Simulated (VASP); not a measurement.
Input of a VASP 6.6.1 run:

The input INCAR:

```
SYSTEM = Ni
PREC = Accurate
ENCUT = 600
EDIFF = 1E-6
ISMEAR = -1
SIGMA = 0.1
LREAL = .FALSE.
LASPH = .TRUE.
NELM = 120
ALGO = Normal
ISIF = 2
LWAVE = .FALSE.
LCHARG = .FALSE.
NBANDS = 11
GGA_COMPAT = .FALSE.
```

File KPOINTS:

```
regular mesh
0
G
  3 3 3
  0 0 0
```

POSCAR

```
Ni
1.0
    0.0000000000      1.7104399105      1.7104399105
    1.7104399105      0.0000000000      1.7104399105
    1.7104399105      1.7104399105      0.0000000000
Ni
1
Direct
    0.0000000000      0.0000000000      0.0000000000
```

Potentials or basis: VASP PAW LDA potentials, release 64 (Ni).

Run with:

```bash
$ cat potpaw_LDA.64/Ni/POTCAR > POTCAR
$ mpirun -np 1 vasp_std > vasp.out
```

Problem. What does it give for the pressure?

Solution. 10.9 GPa.

Problem. What does it give for the band gap on the k mesh?

Solution. Zero (band 5 reaches 9.42 eV, above the bottom of band 6 at 8.90 eV).

Caveat: the k points lie up to 1.06 Å⁻¹ apart; the run has no spin polarisation. Spin polarisation is off, so any magnetic state and its effect on volume and gap are missing.

Timing: the LDA single point behind this took 3.1 s (wall time) on one MPI rank of Intel Xeon 8259CL. The host was shared with other jobs, which can slow a run.
